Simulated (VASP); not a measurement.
A run of VASP 6.6.1:

File INCAR:

```
SYSTEM = Ti3Al
PREC = Accurate
ENCUT = 500
EDIFF = 1E-6
ISMEAR = 0
SIGMA = 0.1
LREAL = .False.
LASPH = .True.
NELM = 120
ALGO = Normal
ISIF = 2
LWAVE = .False.
LCHARG = .False.
GGA = CA
NBANDS = 49
GGA_COMPAT = .False.
```

Contents of KPOINTS:

```
Automatic mesh
0
Gamma
  9 9 8
  0 0 0
```

The input POSCAR:

```
Ti3Al
1.0
    5.7680300001      0.0000000000      0.0000000000
   -2.8840150001      4.9952605099      0.0000000000
    0.0000000000      0.0000000000      4.6424100000
Ti Al
6 2
Direct
    0.8304196168      0.6608392336      0.2500000000
    0.1695803832      0.8304196168      0.7500000000
    0.3391607664      0.1695803832      0.2500000000
    0.1695803832      0.3391607664      0.7500000000
    0.8304196168      0.1695803832      0.2500000000
    0.6608392336      0.8304196168      0.7500000000
    0.3333333333      0.6666666667      0.2500000000
    0.6666666667      0.3333333333      0.7500000000
```

Potentials or basis: VASP PAW LDA potentials, release 64 (Ti_sv, Al).

Launch:

```console
$ cat potpaw_LDA.64/Ti_sv/POTCAR potpaw_LDA.64/Al/POTCAR > POTCAR
$ mpirun -np 1 vasp_std > vasp.out
```

Hardware: 1 thread of Oxide Virtual Turin-like Processor, with other jobs on the host.

**Question.** Estimate the wall time of this run.

**Answer.** It took 13 min on 1 thread of Oxide Virtual Turin-like Processor, with other jobs on the host, peak memory 0.34 GiB. Counts: scf iterations 14, k points 60.
